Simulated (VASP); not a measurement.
Wanted: the native input for a VASP 6.6.1 run.

| Item | Value |
| --- | --- |
| Task | single point |
| Functional | PBEsol |
| Potentials or basis | VASP PAW PBE potentials, release 64 (Tl_d) |
| Cutoff | 520 eV |
| k mesh | 5 × 5 × 3 |
| Occupations | fermi-dirac, width 0.15 eV |
| Spin | no spin polarisation |
| Dipole correction | no |
| Further INCAR settings | ALGO = Normal; EDIFF = 1e-06; NBANDS = 34 |

The structure of Tl lies in POSCAR:

```
Tl
1.0
    5.2941070000      0.0000000000      0.0000000000
   -2.6470540000      4.5848320000      0.0000000000
    0.0000000000      0.0000000000      8.6283390000
Tl
4
Direct
    0.3333333333      0.6666666667      0.4537340000
    0.6666666667      0.3333333333      0.9537340000
    0.6666666667      0.3333333333      0.5462660000
    0.3333333333      0.6666666667      0.0462660000
```

These files were run (other wordings do the same):

INCAR

```
SYSTEM = Tl
ALGO = Normal ; EDIFF = 1E-6
ENCUT = 520 ; GGA = PS
ISIF = 2 ; ISMEAR = -1
LASPH = .True. ; LCHARG = .True.
LELF = .True. ; LREAL = .False.
LVHAR = .True. ; LWAVE = .False.
NBANDS = 34 ; NELM = 80
PREC = Accurate ; SIGMA = 0.15
```

KPOINTS

```
k-points
0
Gamma
  5 5 3
  0 0 0
```

Potentials or basis: VASP PAW PBE potentials, release 64 (Tl_d).

Run with:

```sh
$ cat potpaw_PBE.64/Tl_d/POTCAR > POTCAR
$ mpirun -np 1 vasp_std > vasp.out
```

Results of the run:

* Pressure: -2.4 GPa
* Largest force: 0.012 eV/Å
* Band gap on the k mesh: zero (bands 26 and 27 overlap by 1.15 eV)

Caveat: the PAW data sets were made with another functional, which shifts forces and pressure a little; spin-orbit coupling is left out, which moves the levels of the heavy elements.

Run time: 78 s on 1 thread of AMD EPYC 7R13 Processor (Zen 3) (shared host), peak memory 0.28 GiB.
